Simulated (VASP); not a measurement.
Set up this calculation in VASP 6.6.1, as the native input.

```yaml
Task: single point
Functional: PBE
Dispersion: D3(BJ)
Potentials_or_basis: VASP PAW PBE potentials, release 64 (O_h, C_h, H_h)
Cutoff: 1000 eV
k_mesh: 1 × 1 × 1
Occupations: fermi-dirac, width 0.02 eV
Spin: no spin polarisation
Dipole_correction: no
Further_INCAR_settings: LREAL = Auto; ALGO = Normal; EDIFF = 1e-06; NBANDS = 86
```

The structure of H2CO lies in POSCAR:

```
H2CO
1.0
    8.1882440000      0.0000000000      0.0000000000
    0.0000000000      8.1882440000      0.0000000000
    0.0000000000      0.0000000000      8.1882440000
O C H
10 10 20
Direct
    0.0488696146      0.5101347126      0.6243618837
    0.3780255521      0.7913250530      0.2150537650
    0.5584892653      0.6340342665      0.6036841484
    0.0973374866      0.8660491020      0.9321648417
    0.7663269333      0.6705813397      0.0774251615
    0.8135037233      0.1290230329      1.1423153703
    0.1571234649      0.0546810567      0.4864146285
    0.2205662045      0.2543737850      1.0022515960
    0.5139013176      0.3484810455      0.2984317832
    0.5136205736      0.0347012536      0.7547679190
    0.1572118597      0.5019707201      0.5234084769
    0.4713980953      0.9049206682      0.1955409938
    0.6643173033      0.6407897509      0.7071600953
    0.1804063328      0.7645896631      0.8637529954
    0.8661842219      0.6074098241      0.1666983983
    0.8176651156      0.1041438121      0.9962544334
    0.1160622453      0.0807290899      0.3462192798
    0.2585217531      0.2606893318      0.8589438276
    0.4470583018      0.4410129817      0.2034473897
    0.4976031636      0.0335453802      0.6068968987
    0.2768123524      0.4432330749      0.5496972681
    0.1434871615      0.5538751214      0.3982367395
    0.6051749153      0.8912884541      0.2143524410
    0.4283941910      1.0284416938      0.1569295027
    0.6697997807      0.5530703200      0.8111932593
    0.7621983109      0.7352801360      0.7072559276
    0.2512750109      0.7940745186      0.7514455650
    0.1896360457      0.6359985356      0.9085188771
    0.8467722983      0.4828073695      0.2177657593
    0.9818688337      0.6720953867      0.1988103152
    0.8461242081      0.2045713060      0.9080768838
    0.7931885082     -0.0187118807      0.9445714509
    0.0767973807      0.2033425437      0.3025902052
    0.1161207531     -0.0178442370      0.2526152519
    0.3619176856      0.3386972234      0.8159329851
    0.1925709045      0.1898851220      0.7636462916
    0.3159683067      0.4747527303      0.2143451374
    0.5141900600      0.4990142412      0.1002166066
    0.4883119803      0.1481710774      0.5345082687
    0.4920136842     -0.0831963065      0.5373727777
```

One way to write it, as run:

INCAR

```
  ALGO = Normal
  EDIFF = 1E-6
  ENCUT = 1000
  GGA = PE
  GGA_COMPAT = F
  ISIF = 2
  ISMEAR = -1
  IVDW = 12
  LASPH = T
  LCHARG = F
  LREAL = Auto
  LWAVE = F
  NBANDS = 86
  NELM = 120
  PREC = Accurate
  SIGMA = 0.02
```

KPOINTS

```
k-points
0
Gamma
  1 1 1
```

Potentials or basis: VASP PAW PBE potentials, release 64 (O_h, C_h, H_h).

Launch:

```sh
$ cat potpaw_PBE.64/O_h/POTCAR potpaw_PBE.64/C_h/POTCAR potpaw_PBE.64/H_h/POTCAR > POTCAR
$ mpirun -np 1 vasp_gam > vasp.out
```

It gave:

```yaml
Pressure: -0.4 GPa
Largest_force: 0.160 eV/Å
Band_gap_on_the_k_mesh: 2.81 eV
Dispersion_energy_per_atom: -0.041 eV
```

Caveat: the k points lie up to 0.77 Å⁻¹ apart.

Run time: 2.7 min on 1 thread of AMD EPYC 9R45 96-Core Processor (Zen 5), with other jobs on the host, peak memory 1 GiB.
